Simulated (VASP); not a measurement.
HBr, 6 atoms in the cell. The cell holds a slab with vacuum, 6 atoms: a = 3.913 Å, b = 4.088 Å, c = 24.409 Å, α = 90.00°, β = 90.00°, γ = 115.76°. 

| Item | Value |
| --- | --- |
| Program | VASP 6.6.1 |
| Task | single point |
| Functional | PBE |
| Potentials or basis | VASP PAW PBE potentials, release 64 (H, Br) |
| Cutoff | 400 eV |
| k mesh | 5 × 5 × 1 |
| Occupations | fermi-dirac, width 0.1 eV |
| Spin | no spin polarisation |
| Dipole correction | yes |
| k mesh for the DOS | 8 × 8 × 1 |
| Occupations for the DOS | gaussian |
| Further INCAR settings | ALGO = Normal; EDIFF = 1e-06; NELMDL = -8 |

Potentials or basis: VASP PAW PBE potentials, release 64 (H, Br).

The run is started by

```console
$ cat potpaw_PBE.64/H/POTCAR potpaw_PBE.64/Br/POTCAR > POTCAR
$ cp INCAR.step1 INCAR
$ cp KPOINTS.step1 KPOINTS
$ mpirun -np 1 vasp_std > vasp.out
$ cp INCAR.step2 INCAR
$ cp KPOINTS.step2 KPOINTS
$ mpirun -np 1 vasp_std > vasp.out
```

Hardware: 1 thread of Intel(R) Xeon(R) Platinum 8375C CPU @ 2.90GHz (Ice Lake), with other jobs on the host.

Task: Estimate the wall time of this run.

Result: Run time: 3.4 min on 1 thread of Intel(R) Xeon(R) Platinum 8375C CPU @ 2.90GHz (Ice Lake) (shared host), peak memory 0.37 GiB. Counts: k points 34.
